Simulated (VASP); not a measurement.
# C (R-3m) in VASP: notebook

The runs below take C through relaxation of cell and atoms, relaxation of shape and atoms at fixed volume, with r2SCAN.

Everything below comes from runs of VASP 6.6.1. Logs are shortened: lines on timing, memory, paths and dates and some standing lists are left out, and cuts for length are marked.

## Step 1: The cell of the first run

The structure is trigonal, space group R-3m (No. 166). Conventional cell: a = 2.456 Å, b = 2.456 Å, c = 10.408 Å, α = 90.00°, β = 90.00°, γ = 120.00°. C (site symmetry 3m) has 3 C at 1.42 Å within 1.9 Å.

## Step 2: Relaxation of cell and atoms, r2SCAN

POSCAR

```
C
1.0
    1.2278943174      0.7089251147      3.4694429615
   -1.2278943174      0.7089251147      3.4694429615
    0.0000000000     -1.4178502294      3.4694429615
C
2
Direct
    0.8334007609      0.8334007609      0.8334007609
    0.1665992391      0.1665992391      0.1665992391
```

INCAR.step1

```
SYSTEM = C
PREC = Accurate ; ENCUT = 600
ISMEAR = 0 ; SIGMA = 0.02
LREAL = .False. ; LASPH = .True.
NELM = 80 ; GGA = PE
ALGO = Normal ; EDIFF = 1E-4
LWAVE = .True. ; LCHARG = .False.
```

INCAR.step2

```
SYSTEM = C
PREC = Accurate ; ENCUT = 600
EDIFF = 1E-6 ; ISMEAR = 0
SIGMA = 0.02 ; LREAL = .False.
LASPH = .True. ; NELM = 80
ALGO = Normal ; ISIF = 3
LWAVE = .False. ; LCHARG = .False.
METAGGA = R2SCAN ; LMIXTAU = .True.
IBRION = 2 ; NSW = 100
EDIFFG = -0.005 ; ISTART = 1
```

KPOINTS

```
Automatic mesh
0
Gamma
  18 18 18
  0 0 0
```

Potentials or basis: VASP PAW PBE potentials, release 64 (C).

On the command line:

```
> cat potpaw_PBE.64/C/POTCAR > POTCAR
> cp INCAR.step1 INCAR
> mpirun -np 1 vasp_std > vasp.out
> cp INCAR.step2 INCAR
> mpirun -np 1 vasp_std > vasp.out
```

OUTCAR:

```text
SYSTEM = C
   PREC = Accurate
   ENCUT = 600
   EDIFF = 1E-6
   ISMEAR = 0
   LREAL = .False.
   LASPH = .True.
   NELM = 80
   ISIF = 3
   METAGGA = R2SCAN
   IBRION = 2
   NSW = 100
   EDIFFG = -0.005
   ISTART = 1

 ion  position               nearest neighbor table
   1  0.833  0.833  0.833-   2 1.42   2 1.42   2 1.42
   2  0.167  0.167  0.167-   1 1.42   1 1.42   1 1.42

  LATTYP: Found a trigonal (rhomboedric) cell.
 ALAT       =     3.7479772860
 COS(alpha) =     0.7853365652

  Lattice vectors:

 A1 = (   1.2278943174,   0.7089251147,   3.4694429615)
 A2 = (  -1.2278943174,   0.7089251147,   3.4694429615)
 A3 = (   0.0000000000,  -1.4178502294,   3.4694429615)

Analysis of symmetry for initial positions (statically):
=====================================================================
 Subroutine PRICEL returns:
 Original cell was already a primitive cell.

 Routine SETGRP: Setting up the symmetry group for a
 trigonal (rhombohedral) supercell.

 Subroutine GETGRP returns: Found 12 space group operations
 (whereof 12 operations were pure point group operations)
 out of a pool of 12 trial point group operations.

The static configuration has the point symmetry D_3d.

Analysis of symmetry for dynamics (positions and initial velocities):
=====================================================================
 Subroutine PRICEL returns:
 Original cell was already a primitive cell.

 Routine SETGRP: Setting up the symmetry group for a
 trigonal (rhombohedral) supercell.

 Subroutine GETGRP returns: Found 12 space group operations
 (whereof 12 operations were pure point group operations)
 out of a pool of 12 trial point group operations.

The dynamic configuration has the point symmetry D_3d.

 Subroutine INISYM returns: Found 12 space group operations
 (whereof 12 operations are pure point group operations),
 and found     1 'primitive' translations

----------------------------------------------------------------------------------------

                                     Primitive cell

  volume of cell :      18.1206

  direct lattice vectors                    reciprocal lattice vectors
     1.227894317  0.708925115  3.469442961     0.407201168  0.235097704  0.096076903
    -1.227894317  0.708925115  3.469442961    -0.407201168  0.235097704  0.096076903
     0.000000000 -1.417850229  3.469442961     0.000000000 -0.470195408  0.096076903
[... 99 lines left out ...]
   ISMEAR =     0;   SIGMA  =   0.02  broadening in eV -4-tet -1-fermi 0-gaus
   EFERMI_NEDOS =   21; number of points for ismear=-14 and -15
   IALGO  =     38    algorithm
   IMIX   =      4    mixing-type and parameters
     AMIX     =   0.40;   BMIX     =  1.00
     AMIX_MAG =   1.60;   BMIX_MAG =  1.00
  volume/ion in A,a.u.               =       9.06        61.14
  Fermi-wavevector in a.u.,A,eV,Ry     =   1.246562  2.355661 21.142337  1.553918
  Thomas-Fermi vector in A             =   2.380734
   LORBIT       =      0    0 simple, 1 ext, 2 COOP (PROOUT), +10 PAW based schemes
   METAGGA = R2SCAN    functional components
   LHFCALC =     F    Hartree Fock is set to
   AEXX    =    0.0000 exact exchange contribution
   IVDW    =     0    specifies the selected vdW correction
   LEPSILON=     F    determine dielectric tensor
   LRPA    =     F    only Hartree local field effects (RPA)
 conjugate gradient relaxation of ions
 non-spin polarized calculation
 Gauss-broadening in eV      SIGMA  =   0.02
  energy-cutoff  :      600.00
  volume of cell :       18.12
 maximum number of plane-waves:       620
 NGX is ok and might be reduce to    30

--------------------------------------- Ionic step        1  -------------------------------------------

 number of electron       8.0000000 magnetization

 Free energy of the ion-electron system (eV)
  ---------------------------------------------------
  ext. energy  EPLUGINS =         0.00000000
  ---------------------------------------------------
  free energy    TOTEN  =       -19.88247850 eV

  energy without entropy =      -19.88247850  energy(sigma->0) =      -19.88247850

------------------------ aborting loop because EDIFF is reached ----------------------------------------

  FORCE on cell =-STRESS in cart. coord.  units (eV):
  Direction    XX          YY          ZZ          XY          YZ          ZX
  --------------------------------------------------------------------------------------
  -------------------------------------------------------------------------------------
  Total        0.0559415      0.0559415     -0.0053919      0.0000000      0.0000000      0.0000000
  in kB        4.9462046      4.9462046     -0.4767396      0.0000000      0.0000000      0.0000000
  external PRESSURE =       3.1385565 kB  Pullay stress =       0.0000000 kB
[... 167 lines left out ...]
--------------------------------------- Ionic step        6  -------------------------------------------

 number of electron       8.0000000 magnetization

 Free energy of the ion-electron system (eV)
  ---------------------------------------------------
  ext. energy  EPLUGINS =         0.00000000
  ---------------------------------------------------
  free energy    TOTEN  =       -19.88250842 eV

  energy without entropy =      -19.88250842  energy(sigma->0) =      -19.88250842

 E-fermi :   4.2616     XC(G=0): -10.9028

 val. band max:        4.1134123127   @ k =  -0.3333   0.3333   0.0000
 cond. band min:       4.6811478809   @ k =  -0.3333   0.3333   0.0000
 fundamental gap:      0.5677355682
 Fermi energy:         4.2615854391

 k-point     1 :       0.0000    0.0000    0.0000
  band No.  band energies     occupation
      1     -16.5486      2.00000
      2      -2.8163      2.00000
      3       1.1948      2.00000
      4       1.1948      2.00000
      5       8.5426      0.00000
      6      13.1448      0.00000
      7      13.1448      0.00000
      8      16.8119      0.00000
[... 243 lines left out ...]
 k-point    24 :      -0.2222    0.0556    0.0000
  band No.  band energies     occupation
      1     -14.9180      2.00000
      2      -3.5324      2.00000
      3      -1.1859      2.00000
      4      -1.0360      2.00000
      5      10.6382      0.00000
      6      12.0334      0.00000
      7      13.3401      0.00000
      8      18.0602      0.00000

 [... further k-points ...]

------------------------ aborting loop because EDIFF is reached ----------------------------------------

  FORCE on cell =-STRESS in cart. coord.  units (eV):
  Direction    XX          YY          ZZ          XY          YZ          ZX
  --------------------------------------------------------------------------------------
  -------------------------------------------------------------------------------------
  Total        0.0001282      0.0001282     -0.0050415      0.0000000     -0.0000000      0.0000000
  in kB        0.0113303      0.0113303     -0.4454768      0.0000000     -0.0000000      0.0000000
  external PRESSURE =      -0.1409387 kB  Pullay stress =       0.0000000 kB
[... 17 lines left out ...]
  FREE ENERGIE OF THE ION-ELECTRON SYSTEM (eV)
  ---------------------------------------------------
  free  energy   TOTEN  =       -19.8825084181 eV

  energy  without entropy=      -19.8825084181  energy(sigma->0) =      -19.88250842

 reached required accuracy - stopping structural energy minimisation
```

OUTCAR.step1:

```text
SYSTEM = C
   PREC = Accurate
   ENCUT = 600
   ISMEAR = 0
   LREAL = .False.
[... 488 lines left out ...]
      0.00000      0.00000      8.67431         0.000000     -0.000000     -0.009896
      0.00000      0.00000      1.73402         0.000000      0.000000      0.009896
 -----------------------------------------------------------------------------------
    total drift:                               -0.000000     -0.000000      0.000000

  FREE ENERGIE OF THE ION-ELECTRON SYSTEM (eV)
  ---------------------------------------------------
  free  energy   TOTEN  =       -18.4353515823 eV

  energy  without entropy=      -18.4353515823  energy(sigma->0) =      -18.43535158
```

OSZICAR.step1:

```text
N       E                     dE             d eps       ncg     rms          rms(c)
DAV:   1     0.119297591384E+02    0.11930E+02   -0.51471E+03  9472   0.102E+03
DAV:   2    -0.192466127020E+02   -0.31176E+02   -0.29416E+02 14032   0.142E+02
DAV:   3    -0.196705180063E+02   -0.42391E+00   -0.42391E+00 11368   0.204E+01
DAV:   4    -0.196719398473E+02   -0.14218E-02   -0.14218E-02 15552   0.120E+00
DAV:   5    -0.196719407034E+02   -0.85617E-06   -0.85617E-06 11360   0.192E-02    0.638E+00
DAV:   6    -0.187332303389E+02    0.93871E+00   -0.99897E-01 10672   0.711E+00    0.373E+00
DAV:   7    -0.184324211103E+02    0.30081E+00   -0.10744E+00 12064   0.732E+00    0.103E+00
DAV:   8    -0.184353224594E+02   -0.29013E-02   -0.10354E-02 11592   0.915E-01    0.647E-02
DAV:   9    -0.184353515823E+02   -0.29123E-04   -0.31426E-04 14056   0.151E-01
   1 F= -.18435352E+02 E0= -.18435352E+02  d E =-.437927E-26
```

Run time: 20 min. Hardware: 1 thread of AMD EPYC 9R45 (Zen 5), shared host; peak memory 0.2 GiB.

Results:

```yaml
Free_energy: -19.8825 eV
Relaxed_volume: 9.07 Å³/atom
Relaxed_cell: a = 3.748 Å, b = 3.748 Å, c = 3.748 Å, α = 38.27°, β = 38.27°, γ = 38.27°
Space_group_after_relaxing_to_0.1_Å: R-3m (No. 166)
Energy_gained_by_relaxing: 0.0 meV/atom
Ionic_steps: 6
Pressure_after_relaxing: 0.0 GPa
Largest_force_after_relaxing: 0.003 eV/Å
```

Forces on the atoms (eV/Å):
```
C    0.000  0.000  0.003
C    0.000  0.000 -0.003
```

Final structure:
```
C
1.0
     1.22838    0.70921    3.46886
    -1.22838    0.70921    3.46886
     0.00000   -1.41841    3.46886
C
2
Direct
  0.83334 0.83334 0.83334
  0.16666 0.16666 0.16666
```

Caveat: the PAW data sets were made with another functional, which shifts forces and pressure a little.

## Step 3: Relaxation of cell and atoms, r2SCAN

POSCAR

```
C
1.0
    1.2278943175      0.7089251148      3.4694429598
   -1.2278943175      0.7089251148      3.4694429598
    0.0000000000     -1.4178502295      3.4694429598
C
2
Direct
    0.8334007609      0.8334007609      0.8334007609
    0.1665992391      0.1665992391      0.1665992391
```

INCAR.step1

```
SYSTEM = C
PREC = Accurate ; ENCUT = 660
ISMEAR = 0 ; SIGMA = 0.02
LREAL = .False. ; LASPH = .True.
NELM = 120 ; GGA = PE
ALGO = Normal ; EDIFF = 1E-5
LWAVE = .True. ; LCHARG = .False.
GGA_COMPAT = .False. ; IBRION = 2
ISIF = 3 ; EDIFFG = -0.005
NELMIN = 4 ; NSW = 100
```

INCAR.step2

```
SYSTEM = C
PREC = Accurate ; ENCUT = 660
EDIFF = 1E-7 ; ISMEAR = 0
SIGMA = 0.02 ; LREAL = .False.
LASPH = .True. ; NELM = 120
ALGO = Normal ; ISIF = 3
LWAVE = .False. ; LCHARG = .False.
METAGGA = R2SCAN ; LMIXTAU = .True.
IBRION = 2 ; NSW = 100
EDIFFG = -0.005 ; ISTART = 1
GGA_COMPAT = .False. ; NELMIN = 4
```

KPOINTS is that of step 2.

Potentials or basis: VASP PAW PBE potentials, release 64 (C).

On the command line:

```
> cat potpaw_PBE.64/C/POTCAR > POTCAR
> cp INCAR.step1 INCAR
> mpirun -np 1 vasp_std > vasp.out
> cp INCAR.step2 INCAR
> mpirun -np 1 vasp_std > vasp.out
```

Wall time 56 min (1 thread of Intel Xeon Platinum 8559C (Emerald Rapids), shared host); peak memory 0.25 GiB.

It converged, with:

```
Free energy                           : -19.8895 eV
Relaxed volume                        : 9.04 Å³/atom
Relaxed cell                          : a = 3.740 Å, b = 3.740 Å, c = 3.740 Å, α = 38.35°, β = 38.35°, γ = 38.35°
Space group after relaxing (to 0.1 Å) : R-3m (No. 166)
Energy gained by relaxing             : 0.0 meV/atom
Ionic steps                           : 8
Pressure after relaxing               : 0.0 GPa
Largest force after relaxing          : 0.004 eV/Å
```

Forces in eV/Å, atoms in the order of the input:
```
C    0.000  0.000  0.004
C    0.000  0.000 -0.004
```

Stress tensor (GPa, compression positive):
```
 0.02  0.00  0.00
 0.00  0.02  0.00
 0.00  0.00 -0.07
```

Final structure:
```xyz
2
Lattice="1.2282 0.7091 3.4603 -1.2282 0.7091 3.4603 0.0000 -1.4182 3.4603" Properties=species:S:1:pos:R:3 pbc="T T T"
C     0.0000    0.0000    8.6507
C     0.0000    0.0000    1.7300
```

Caveat: the PAW data sets were made with another functional, which shifts forces and pressure a little.

## Step 4: Relaxation of shape and atoms at fixed volume, r2SCAN (9.47 Å³/atom)

This run uses another cell than the first one, of 9.47 Å³/atom.

POSCAR

```
C
1.0
    1.2400749071      0.7159575815      3.5539230207
   -1.2400749071      0.7159575815      3.5539230207
    0.0000000000     -1.4319151629      3.5539230207
C
2
Direct
    0.8333575719      0.8333575719      0.8333575719
    0.1666424281      0.1666424281      0.1666424281
```

INCAR.step1

```
SYSTEM = C
ALGO = Normal
EDIFF = 1E-5
EDIFFG = -0.005
ENCUT = 660
GGA = PE
GGA_COMPAT = .False.
IBRION = 2
ISIF = 3
ISMEAR = 0
LASPH = .True.
LCHARG = .False.
LREAL = .False.
LWAVE = .True.
NELM = 120
NELMIN = 4
NSW = 100
PREC = Accurate
SIGMA = 0.02
```

INCAR.step2

```
SYSTEM = C
ALGO = Normal
EDIFF = 1E-7
EDIFFG = -0.01
ENCUT = 660
GGA_COMPAT = .False.
IBRION = 2
ISIF = 4
ISMEAR = 0
ISTART = 1
LASPH = .True.
LCHARG = .False.
LMIXTAU = .True.
LREAL = .False.
LWAVE = .False.
METAGGA = R2SCAN
NELM = 120
NELMIN = 4
NSW = 50
PREC = Accurate
SIGMA = 0.02
```

KPOINTS

```
k-points
0
Gamma
  18 18 18
  0 0 0
```

On the command line:

```
> cat potpaw_PBE.64/C/POTCAR > POTCAR
> cp INCAR.step1 INCAR
> mpirun -np 1 vasp_std > vasp.out
> cp INCAR.step2 INCAR
> mpirun -np 1 vasp_std > vasp.out
```

It took 1.5 h on 1 thread of Oxide Virtual Turin-like, shared host; peak memory 0.23 GiB.

It converged, with:

- Free energy: -19.8893 eV
- Energy gained by relaxing: 5.5 meV/atom
- Ionic steps: 3
- Pressure after relaxing: -1.0 GPa

Step by step:
| step | energy change (eV) | largest force (eV/Å) | pressure (GPa) | volume (Å³) |
| --- | --- | --- | --- | --- |
| 1 | 0.0000 | 0.0028 | -7.64 | 18.93 |
| 2 | -0.0107 | 0.0003 | 0.00 | 18.93 |
| 3 | -0.0109 | 0.0001 | -0.98 | 18.93 |

Final structure:
```
C
1.0
     1.22932    0.70975    3.61636
    -1.22932    0.70975    3.61636
     0.00000   -1.41950    3.61636
C
2
Direct
  0.83335 0.83335 0.83335
  0.16665 0.16665 0.16665
```

Caveat: the PAW data sets were made with another functional, which shifts forces and pressure a little.

## Step 5: The runs side by side

| task | cell | cutoff (eV) | pressure (GPa) | relaxed volume (Å³/atom) |
| --- | --- | --- | --- | --- |
| relaxation of cell and atoms | relaxed from a = 3.748 Å, angles 38.2°, 2 atoms, atomic positions A | 600 | 0.0 | 9.07 |
| relaxation of cell and atoms | relaxed from a = 3.748 Å, angles 38.2°, 2 atoms, atomic positions A | 660 | 0.0 | 9.04 |
| relaxation of shape and atoms at fixed volume | relaxed from a = 3.832 Å, angles 37.8°, 2 atoms, atomic positions B | 660 | -1.0 | - |

Alike in all rows: level r2SCAN; potentials or basis VASP PAW PBE potentials, release 64 (C); no spin polarisation; k mesh 18 × 18 × 18; smearing gaussian 0.02 eV.

Caveats: the PAW data sets were made with another functional, which shifts forces and pressure a little.

Absolute energies hang on the potentials; compare differences alone.
